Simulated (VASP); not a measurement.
# Ir (P6_3/mmc) in VASP: a series of runs

Ir is run at these levels: r2SCAN; tasks: single point.

Program: VASP 6.6.1. These are calculated values, not measurements. Logs are shortened: lines on timing, memory, paths and dates and some standing lists are left out, and cuts for length are marked.

## Step 1: The cell of the first run

Symmetry: P6_3/mmc, No. 194, hexagonal system. The conventional cell has a = 2.964 Å, b = 2.964 Å, c = 3.845 Å, α = 90.00°, β = 90.00°, γ = 120.00°. Ir (site symmetry -6m2) has 12 Ir at 2.57 to 2.96 Å within 3.4 Å.

This isn't the form of Ir at room conditions, which is fcc.

## Step 2: Single point, r2SCAN

POSCAR reads:

```
Ir
1.0
    2.9638319907      0.0000000000      0.0000000000
   -1.4819159954      2.5667537965      0.0000000000
    0.0000000000      0.0000000000      3.8454849492
Ir
2
Direct
    0.6666666667      0.3333333333      0.7500000000
    0.3333333333      0.6666666667      0.2500000000
```

INCAR.step1 reads:

```
ALGO = Normal
EDIFF = 1E-4
ENCUT = 520
GGA = PE
ISMEAR = 0
LASPH = T
LCHARG = F
LREAL = F
LWAVE = T
NBANDS = 16
NELM = 80
PREC = Accurate
SIGMA = 0.15
```

INCAR.step2 reads:

```
ALGO = Normal
EDIFF = 1E-7
ENCUT = 520
ISIF = 2
ISMEAR = 0
ISTART = 1
LASPH = T
LCHARG = F
LMIXTAU = T
LREAL = F
LWAVE = F
METAGGA = R2SCAN
NBANDS = 16
NELM = 80
PREC = Accurate
SIGMA = 0.15
```

KPOINTS reads:

```
k-points
0
Gamma
  24 24 12
```

Potentials or basis: VASP PAW PBE potentials, release 64 (Ir).

Command:

```console
$ cat potpaw_PBE.64/Ir/POTCAR > POTCAR
$ cp INCAR.step1 INCAR
$ mpirun -np 1 vasp_std > vasp.out
$ cp INCAR.step2 INCAR
$ mpirun -np 1 vasp_std > vasp.out
```

OUTCAR:

```text
EDIFF = 1E-7
   ENCUT = 520
   ISIF = 2
   ISMEAR = 0
   ISTART = 1
   LASPH = T
   LREAL = F
   METAGGA = R2SCAN
   NELM = 80
   PREC = Accurate

 ion  position               nearest neighbor table
   1  0.667  0.333  0.750-   2 2.57   2 2.57   2 2.57   2 2.57   2 2.57   2 2.57
   2  0.333  0.667  0.250-   1 2.57   1 2.57   1 2.57   1 2.57   1 2.57   1 2.57

  LATTYP: Found a hexagonal cell.
 ALAT       =     2.9638319907
 C/A-ratio  =     1.2974706263

  Lattice vectors:

 A1 = (   2.9638319907,   0.0000000000,   0.0000000000)
 A2 = (  -1.4819159954,   2.5667537965,   0.0000000000)
 A3 = (   0.0000000000,   0.0000000000,   3.8454849492)

Analysis of symmetry for initial positions (statically):
=====================================================================
 Subroutine PRICEL returns:
 Original cell was already a primitive cell.

 Routine SETGRP: Setting up the symmetry group for a
 hexagonal supercell.

 Subroutine GETGRP returns: Found 24 space group operations
 (whereof 12 operations were pure point group operations)
 out of a pool of 24 trial point group operations.

The static configuration has the point symmetry D_3d.
 The point group associated with its full space group is D_6h.

Analysis of symmetry for dynamics (positions and initial velocities):
=====================================================================
 Subroutine PRICEL returns:
 Original cell was already a primitive cell.

 Routine SETGRP: Setting up the symmetry group for a
 hexagonal supercell.

 Subroutine GETGRP returns: Found 24 space group operations
 (whereof 12 operations were pure point group operations)
 out of a pool of 24 trial point group operations.

The dynamic configuration has the point symmetry D_3d.
 The point group associated with its full space group is D_6h.

 Subroutine INISYM returns: Found 24 space group operations
 (whereof 12 operations are pure point group operations),
 and found     1 'primitive' translations

----------------------------------------------------------------------------------------

                                     Primitive cell

  volume of cell :      29.2542

  direct lattice vectors                    reciprocal lattice vectors
     2.963831991  0.000000000  0.000000000     0.337401041  0.194798582  0.000000000
    -1.481915995  2.566753797  0.000000000     0.000000000  0.389597164  0.000000000
     0.000000000  0.000000000  3.845484949     0.000000000  0.000000000  0.260045225

  length of vectors
     2.963831991  2.963831991  3.845484949     0.389597164  0.389597164  0.260045225

  position of ions in fractional coordinates (direct lattice)
     0.666666667  0.333333333  0.750000000
     0.333333333  0.666666667  0.250000000

  ion indices of the primitive-cell ions
   primitive index   ion index
                 1           1
                 2           2

----------------------------------------------------------------------------------------

 KPOINTS: k-points

Automatic generation of k-mesh.
 Grid dimensions read from file:
 generate k-points for:   24   24   12

 Generating k-lattice:

  Cartesian coordinates                     Fractional coordinates (reciprocal lattice)
     0.014058377  0.008116608  0.000000000     0.041666667  0.000000000  0.000000000
     0.000000000  0.016233215  0.000000000     0.000000000  0.041666667  0.000000000
     0.000000000  0.000000000  0.021670435     0.000000000  0.000000000  0.083333333

  Length of vectors
     0.016233215  0.016233215  0.021670435

  Shift w.r.t. Gamma in fractional coordinates (k-lattice)
     0.000000000  0.000000000  0.000000000

 Subroutine IBZKPT returns following result:
 ===========================================

 Found    427 irreducible k-points:

 Following reciprocal coordinates:
            Coordinates               Weight
  0.000000  0.000000  0.000000      1.000000
  0.041667  0.000000  0.000000      6.000000
  0.083333  0.000000  0.000000      6.000000
  0.125000  0.000000  0.000000      6.000000
  0.166667  0.000000  0.000000      6.000000
  0.208333  0.000000  0.000000      6.000000
[... 16 lines left out ...]
  0.416667  0.041667  0.000000     12.000000
  0.458333  0.041667  0.000000     12.000000
 [... further k-points ...]
   k-points           NKPTS =    427   k-points in BZ     NKDIM =    427   number of bands    NBANDS=     16
   number of dos      NEDOS =    301   number of ions     NIONS =      2
   total plane-waves  NPLWV =  17280
   dimension x,y,z NGX =    24 NGY =   24 NGZ =   30
   dimension x,y,z NGXF=    48 NGYF=   48 NGZF=   60
   ions per type =               2
   NGX,Y,Z   is equivalent  to a cutoff of  13.46, 13.46, 12.97 a.u.
   NGXF,Y,Z  is equivalent  to a cutoff of  26.92, 26.92, 25.94 a.u.
 SYSTEM =  unknown system
   PREC   = accura    normal or accurate (medium, high low for compatibility)
   ISTART =      1    job   : 0-new  1-cont  2-samecut
   ICHARG =      0    charge: 1-file 2-atom 10-const
   ISPIN  =      1    spin polarized calculation?
   LNONCOLLINEAR =      F non collinear calculations
   LSORBIT =      F    spin-orbit coupling
   LASPH  =      T    aspherical Exc in radial PAW
   ENCUT  =  520.0 eV  38.22 Ry    6.18 a.u.   5.51  5.51  7.15*2*pi/ulx,y,z
   NELM   =     80;   NELMIN=  2; NELMDL=  0     # of ELM steps
   EDIFF  = 0.1E-06   stopping-criterion for ELM
   LREAL  =      F    real-space projection
   EDIFFG = 0.1E-05   stopping-criterion for IOM
   NSW    =      0    number of steps for IOM
   IBRION =     -1    ionic relax: 0-MD 1-quasi-New 2-CG
   NFREE  =      0    steps in history (QN), initial steepest desc. (CG)
   ISIF   =      2    stress and relaxation
   ISYM   =      2    0-nonsym 1-usesym 2-fastsym
   POTIM  = 0.5000    time-step for ionic-motion
   TEBEG  =    0.0;   TEEND  =   0.0 temperature during run
   PSTRESS=    0.0 pullay stress
   NELECT =      18.0000    total number of electrons
   NUPDOWN=      -1.0000    fix difference up-down
   EMIN   =  10.00;   EMAX   =-10.00  energy-range for DOS
   EFERMI =   0.00;   METHOD = LEGACY
   ISMEAR =     0;   SIGMA  =   0.15  broadening in eV -4-tet -1-fermi 0-gaus
   EFERMI_NEDOS =   21; number of points for ismear=-14 and -15
   IALGO  =     38    algorithm
   IMIX   =      4    mixing-type and parameters
     AMIX     =   0.40;   BMIX     =  1.00
     AMIX_MAG =   1.60;   BMIX_MAG =  1.00
  volume/ion in A,a.u.               =      14.63        98.71
  Fermi-wavevector in a.u.,A,eV,Ry     =   1.392417  2.631287 26.379323  1.938826
  Thomas-Fermi vector in A             =   2.516162
   LORBIT       =      0    0 simple, 1 ext, 2 COOP (PROOUT), +10 PAW based schemes
   METAGGA = R2SCAN    functional components
   LHFCALC =     F    Hartree Fock is set to
   AEXX    =    0.0000 exact exchange contribution
   IVDW    =     0    specifies the selected vdW correction
   LEPSILON=     F    determine dielectric tensor
   LRPA    =     F    only Hartree local field effects (RPA)
 non-spin polarized calculation
 Gauss-broadening in eV      SIGMA  =   0.15
  energy-cutoff  :      520.00
  volume of cell :       29.25
 maximum number of plane-waves:       824
 NGX is ok and might be reduce to    24

 number of electron      18.0000000 magnetization

 Free energy of the ion-electron system (eV)
  ---------------------------------------------------
  ext. energy  EPLUGINS =         0.00000000
  ---------------------------------------------------
  free energy    TOTEN  =      -103.75402693 eV

  energy without entropy =     -103.71768699  energy(sigma->0) =     -103.73585696

 E-fermi :   9.6936     XC(G=0): -15.0204

 val. band max:        9.6934050136   @ k =   0.0417   0.0000   0.1667
 cond. band min:       9.6937669769   @ k =   0.4167   0.1667   0.1667
 fundamental gap:      0.0003619633
 Fermi energy:         9.6935522360

 k-point     1 :       0.0000    0.0000    0.0000
  band No.  band energies     occupation
      1      -1.4971      2.00000
      2       1.6974      2.00000
      3       5.6547      2.00000
      4       5.6547      2.00000
      5       5.6643      2.00000
      6       5.6643      2.00000
[... 8 lines left out ...]
     15      29.2958      0.00000
     16      29.2958      0.00000

 k-point     2 :       0.0417    0.0000    0.0000
  band No.  band energies     occupation
      1      -1.4393      2.00000
      2       1.7334      2.00000
      3       5.5723      2.00000
      4       5.6278      2.00000
      5       5.6357      2.00000
      6       5.6993      2.00000
[... 8 lines left out ...]
     15      28.7628      0.00000
     16      28.9405      0.00000

 k-point     3 :       0.0833    0.0000    0.0000
  band No.  band energies     occupation
      1      -1.2676      2.00000
      2       1.8370      2.00000
      3       5.3581      2.00000
      4       5.5244      2.00000
      5       5.5456      2.00000
      6       5.8319      2.00000
[... 8 lines left out ...]
     15      27.7118      0.00000
     16      28.0888      0.00000

 k-point     4 :       0.1250    0.0000    0.0000
  band No.  band energies     occupation
      1      -0.9884      2.00000
      2       1.9937      2.00000
      3       5.0785      2.00000
      4       5.3699      2.00000
      5       5.3839      2.00000
      6       6.0486      2.00000
[... 8 lines left out ...]
     15      26.6788      0.00000
     16      27.0173      0.00000
[... 324 lines left out ...]
 k-point    22 :       0.3750    0.0417    0.0000
  band No.  band energies     occupation
      1       1.8703      2.00000
      2       2.2619      2.00000
      3       3.4035      2.00000
      4       4.3322      2.00000
      5       5.0081      2.00000
      6       7.4499      2.00000
[... 8 lines left out ...]
     15      21.5516      0.00000
     16      25.0297      0.00000

 k-point    23 :       0.4167    0.0417    0.0000
  band No.  band energies     occupation
      1       2.0556      2.00000
      2       2.1842      2.00000
      3       3.2490      2.00000
      4       4.2545      2.00000
      5       5.3267      2.00000
      6       7.4403      2.00000
[... 8 lines left out ...]
     15      22.3697      0.00000
     16      24.2575      0.00000

 k-point    24 :       0.4583    0.0417    0.0000
  band No.  band energies     occupation
      1       2.1089      2.00000
      2       2.1728      2.00000
      3       3.1703      2.00000
      4       4.2150      2.00000
      5       5.5318      2.00000
      6       7.4371      2.00000
[... 8 lines left out ...]
     15      22.8561      0.00000
     16      23.8530      0.00000

 [... further k-points ...]

------------------------ aborting loop because EDIFF is reached ----------------------------------------

  FORCE on cell =-STRESS in cart. coord.  units (eV):
  Direction    XX          YY          ZZ          XY          YZ          ZX
  --------------------------------------------------------------------------------------
  -------------------------------------------------------------------------------------
  Total       -0.9186126     -0.9186126      8.1984899      0.0000000      0.0000000     -0.0000000
  in kB      -50.3099723    -50.3099723    449.0095086      0.0000000      0.0000000     -0.0000000
  external PRESSURE =     116.1298547 kB  Pullay stress =       0.0000000 kB

 VOLUME and BASIS-vectors are now :
 -----------------------------------------------------------------------------
  energy-cutoff  :      520.00
  volume of cell :       29.25
      direct lattice vectors                 reciprocal lattice vectors
     2.963831991  0.000000000  0.000000000     0.337401041  0.194798582  0.000000000
    -1.481915995  2.566753797  0.000000000     0.000000000  0.389597164  0.000000000
     0.000000000  0.000000000  3.845484949     0.000000000  0.000000000  0.260045225

 POSITION                                       TOTAL-FORCE (eV/Angst)
 -----------------------------------------------------------------------------------
      1.48192      0.85558      2.88411         0.000000     -0.000000      0.000000
     -0.00000      1.71117      0.96137        -0.000000      0.000000      0.000000
 -----------------------------------------------------------------------------------
    total drift:                                0.000000     -0.000000      0.000000

  FREE ENERGIE OF THE ION-ELECTRON SYSTEM (eV)
  ---------------------------------------------------
  free  energy   TOTEN  =      -103.7540269258 eV

  energy  without entropy=     -103.7176869888  energy(sigma->0) =     -103.73585696
```

Wall time 15 min (1 thread of Intel Xeon 8259CL, shared host); peak memory 0.3 GiB.

Results:

```
Free energy            : -103.7540 eV
Pressure               : 11.6 GPa
Band gap on the k mesh : zero (bands 9 and 10 overlap by 1.87 eV)
```

Stress tensor (GPa, compression positive):
```
-5.03  0.00  0.00
 0.00 -5.03  0.00
 0.00  0.00 44.90
```

Caveat: the stress differs along the axes, from -5 to 45 GPa; the PAW data sets were made with another functional, which shifts forces and pressure a little; spin-orbit coupling is left out, which moves the levels of the heavy elements.

## Step 3: Single point, r2SCAN

POSCAR reads:

```
Ir
1.0
    2.5209784096      0.0000000000      0.0000000000
   -1.2604892048      2.1832313451      0.0000000000
    0.0000000000      0.0000000000      5.3152050834
Ir
2
Direct
    0.6666666667      0.3333333333      0.7500000000
    0.3333333333      0.6666666667      0.2500000000
```

INCAR.step1 reads:

```
PREC     = Accurate       # precision mode
ENCUT    = 520            # plane-wave cutoff, eV
ISMEAR   = 0              # smearing method
SIGMA    = 0.15           # smearing width, eV
LREAL    = F              # projectors in reciprocal space
LASPH    = T              # aspherical terms in the spheres
NELM     = 100            # most SCF steps
NBANDS   = 16             # bands
GGA      = PE             # functional
ALGO     = Normal         # electronic algorithm
EDIFF    = 1E-4           # SCF threshold, eV
LWAVE    = T              # write WAVECAR
LCHARG   = F              # write CHGCAR
```

INCAR.step2 reads:

```
PREC     = Accurate       # precision mode
ENCUT    = 520            # plane-wave cutoff, eV
EDIFF    = 1E-6           # SCF threshold, eV
ISMEAR   = 0              # smearing method
SIGMA    = 0.15           # smearing width, eV
LREAL    = F              # projectors in reciprocal space
LASPH    = T              # aspherical terms in the spheres
NELM     = 100            # most SCF steps
ALGO     = Normal         # electronic algorithm
ISIF     = 2              # what is computed and relaxed
LWAVE    = F              # write WAVECAR
LCHARG   = F              # write CHGCAR
METAGGA  = R2SCAN         # meta-GGA
LMIXTAU  = T            
NBANDS   = 16             # bands
ISTART   = 1
```

KPOINTS reads:

```
Automatic mesh
0
Gamma
  24 24 12
```

Potentials or basis: VASP PAW PBE potentials, release 64 (Ir).

Command:

```console
$ cat potpaw_PBE.64/Ir/POTCAR > POTCAR
$ cp INCAR.step1 INCAR
$ mpirun -np 1 vasp_std > vasp.out
$ cp INCAR.step2 INCAR
$ mpirun -np 1 vasp_std > vasp.out
```

Wall time 13 min (1 thread of Intel Xeon 8259CL, shared host); peak memory 0.29 GiB.

Results (log left out):

* Free energy: -103.0421 eV
* Pressure: 26.4 GPa
* Band gap on the k mesh: zero (bands 9 and 10 overlap by 3.74 eV)

Stress tensor (GPa, compression positive):
```
 58.16   0.00   0.00
  0.00  58.16   0.00
  0.00   0.00 -37.24
```

Levels at points of the mesh, in eV from the Fermi level:
| k point | band 6 | band 7 | band 8 | band 9 | band 10 | band 11 | band 12 | band 13 |
| --- | --- | --- | --- | --- | --- | --- | --- | --- |
| (0.00, 0.00, 0.00) | -3.49 | -3.49 | -2.33 | 0.00 | 0.00 | 0.91 | 0.91 | 3.54 |
| (0.50, 0.00, 0.00) | -1.80 | -1.79 | 0.31 | 2.83 | 2.90 | 3.45 | 5.04 | 8.47 |
| (0.00, 0.00, 0.50) | -3.60 | -3.60 | -3.60 | 0.49 | 0.49 | 0.49 | 0.49 | 9.18 |
| (0.50, 0.00, 0.50) | -0.85 | -0.64 | -0.64 | 2.25 | 2.25 | 2.86 | 2.86 | 9.73 |

Caveat: the stress differs along the axes, from -37 to 58 GPa; the PAW data sets were made with another functional, which shifts forces and pressure a little; spin-orbit coupling is left out, which moves the levels of the heavy elements.

## Step 4: Single point, r2SCAN

POSCAR reads:

```
Ir
1.0
    2.9045393760      0.0000000000      0.0000000000
   -1.4522696880      2.5154048859      0.0000000000
    0.0000000000      0.0000000000      4.0040891810
Ir
2
Direct
    0.6666666667      0.3333333333      0.7500000000
    0.3333333333      0.6666666667      0.2500000000
```

INCAR.step1 reads:

```
SYSTEM = Ir
  ALGO = Normal
  EDIFF = 1E-4
  ENCUT = 520
  GGA = PE
  ISMEAR = 0
  LASPH = .True.
  LCHARG = .False.
  LREAL = .False.
  LWAVE = .True.
  NBANDS = 16
  NELM = 60
  PREC = Accurate
  SIGMA = 0.15
```

INCAR.step2 reads:

```
SYSTEM = Ir
  ALGO = Normal
  EDIFF = 1E-6
  ENCUT = 520
  ISIF = 2
  ISMEAR = 0
  ISTART = 1
  LASPH = .True.
  LCHARG = .False.
  LMIXTAU = .True.
  LREAL = .False.
  LWAVE = .False.
  METAGGA = R2SCAN
  NBANDS = 16
  NELM = 60
  PREC = Accurate
  SIGMA = 0.15
```

KPOINTS reads:

```
k-points
0
Gamma
  24 24 12
  0 0 0
```

Command:

```console
$ cat potpaw_PBE.64/Ir/POTCAR > POTCAR
$ cp INCAR.step1 INCAR
$ mpirun -np 1 vasp_std > vasp.out
$ cp INCAR.step2 INCAR
$ mpirun -np 1 vasp_std > vasp.out
```

Run time: 13 min. Hardware: 1 thread of Intel Xeon 8259CL, shared host; peak memory 0.3 GiB.

Results (log left out):

| Item | Value |
| --- | --- |
| Free energy | -104.1012 eV |
| Pressure | 4.0 GPa |
| Band gap on the k mesh | zero (bands 9 and 10 overlap by 2.30 eV) |

Stress tensor (GPa, compression positive):
```
-10.17   0.00   0.00
  0.00 -10.17   0.00
  0.00   0.00  32.39
```

Levels at points of the mesh, in eV from the Fermi level:
```
           k point  band 7  band 8  band 9  band 10  band 11  band 12
(0.00, 0.00, 0.00)   -2.94   -2.94   -2.28     0.31     0.31     1.28
(0.50, 0.00, 0.00)   -1.86   -0.41    0.49     1.73     2.22     3.46
(0.00, 0.00, 0.50)   -3.60   -3.60   -0.13    -0.13    -0.13    -0.13
(0.50, 0.00, 0.50)   -1.03   -1.03    0.22     0.22     1.74     1.74
```

Caveat: the stress differs along the axes, from -10 to 32 GPa; the PAW data sets were made with another functional, which shifts forces and pressure a little; spin-orbit coupling is left out, which moves the levels of the heavy elements.

## Step 5: Summary

| cell | gap on the mesh (eV) | pressure (GPa) |
| --- | --- | --- |
| a = 2.964, b = 2.964, c = 3.845 Å, angles 90.0, 90.0, 120.0°, 2 atoms | none | 11.6 |
| a = 2.521, b = 2.521, c = 5.315 Å, angles 90.0, 90.0, 120.0°, 2 atoms | none | 26.4 |
| a = 2.905, b = 2.905, c = 4.004 Å, angles 90.0, 90.0, 120.0°, 2 atoms | none | 4.0 |

Alike in all rows: task single point; level r2SCAN; potentials or basis VASP PAW PBE potentials, release 64 (Ir); no spin polarisation; k mesh 24 × 24 × 12; cutoff (eV) 520; smearing gaussian 0.15 eV.

Caveats: the PAW data sets were made with another functional, which shifts forces and pressure a little; spin-orbit coupling is left out, which moves the levels of the heavy elements; the stress differs along the axes, from -5 to 45 GPa (at least some runs); the stress differs along the axes, from -37 to 58 GPa (at least some runs); the stress differs along the axes, from -10 to 32 GPa (at least some runs).

Total energies depend on the potentials used, so only differences within one code and one set of settings carry meaning.
